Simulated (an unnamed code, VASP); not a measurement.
Si3B in VASP and in the unnamed code

```
CELL_PARAMETERS angstrom
3.45779 0.00000 0.00000
0.00000 7.21737 0.00000
0.00000 0.00000 5.20143
ATOMIC_POSITIONS crystal
Si 0.50000 0.73330 0.15582
Si 0.50000 0.26670 0.15582
Si 0.00000 0.76670 0.84418
Si 0.00000 0.23330 0.84418
Si 0.00000 0.50000 0.57173
Si 0.50000 0.00000 0.42827
B 0.50000 0.50000 0.36623
B 0.00000 0.00000 0.63377
```

Change from the starting cell: species swapped into the YAu3 type (Pmmn, No. 59).

Alike in both runs: task relaxation of cell and atoms; functional PBE; k mesh 10 × 4 × 6; occupations gaussian, width 0.1 eV; no spin polarisation.

|  | VASP | unnamed code |
| --- | --- | --- |
| version | VASP 6.6.1 | unnamed code |
| potentials or method | VASP PAW PBE potentials, release 64 (Si, B) | scalar-relativistic, plane waves, PAW |
| plane-wave cutoff (eV) | 600 | 420 |
| valence electrons in the cell | 30 | 30 |

|  | VASP | unnamed code | unnamed code less VASP |
| --- | --- | --- | --- |
| gap on the k mesh at the Fermi level, each at its own relaxed structure (eV) | none | none | - |
| relaxed volume (Å³/atom) | 16.15 | 16.16 | +0.011 |
| relaxed length of the cell vector where the two differ most in proportion (Å) | 7.241 | 7.247 | +0.0054 |

A gap of «none» marks a metal or a gap that the smearing closes.

Cost of the runs:

|  | VASP | unnamed code |
| --- | --- | --- |
| wall time | not given | 93 s |
| run on | 1 core | 1 thread |
| processor | Intel Xeon 8259CL | Arm Neoverse V2 |
| launch command | `mpirun -np 1 vasp_std > vasp.out` | `dft run input.yaml --threads 1 --pin off --max-ram 2560MiB --backend cpu --events-out ev --progress --plain --runs-dir out` |

Each run was timed once on a shared host, so it is rough. The unnamed code's time covers its whole relaxation, of 6 steps. The unnamed code was a development build.
